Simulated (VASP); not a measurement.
PbSe: elastic constants with PBE

The system is PbSe.

```xyz
2
Lattice="0.0000 3.1089 3.1089 3.1089 0.0000 3.1089 3.1089 3.1089 0.0000" Properties=species:S:1:pos:R:3 pbc="T T T"
Pb    0.0000    0.0000    0.0000
Se    3.1089    3.1089    3.1089
```

```
Program                   : VASP 6.6.1
Task                      : elastic constants
Functional                : PBE
Potentials or basis       : VASP PAW PBE potentials, release 64 (Pb_d, Se)
Cutoff                    : 600 eV
k mesh                    : 10 × 10 × 10
Occupations               : gaussian, width 0.01 eV
Spin                      : no spin polarisation
Dipole correction         : no
Ions in elastic constants : relaxed
Further INCAR settings    : ALGO = Normal; EDIFF = 1e-08; NBANDS = 17; IBRION = 6; POTIM = 0.015; NSW = 1; ISIF = 3
```

```json
{
 "Elastic constants C11, C12, C44": "116, 12, 17 GPa",
 "Voigt bulk modulus": "47 GPa",
 "Highest phonon frequency at Γ, LO-TO splitting left out": "30 cm⁻¹"
}
```

Phonon frequencies in cm⁻¹ (negative: imaginary):
| q point | frequencies |
| --- | --- |
| (0.000, 0.000, 0.000) | 0 0 0 30 30 30 |

Elastic tensor in Voigt notation (GPa, in the Cartesian axes of the cell as first typed):
```
116  12  12   0   0   0
 12 116  12   0   0   0
 12  12 116   0   0   0
  0   0   0  17   0   0
  0   0   0   0  17   0
  0   0   0   0   0  17
```

Clamped-ion elastic tensor (GPa):
```
116  12  12   0   0   0
 12 116  12   0   0   0
 12  12 116   0   0   0
  0   0   0  17   0   0
  0   0   0   0  17   0
  0   0   0   0   0  17
```

Run time: 19 min on 1 thread of Intel(R) Xeon(R) 6975P-C (Granite Rapids), with other jobs on the host, peak memory 0.67 GiB.
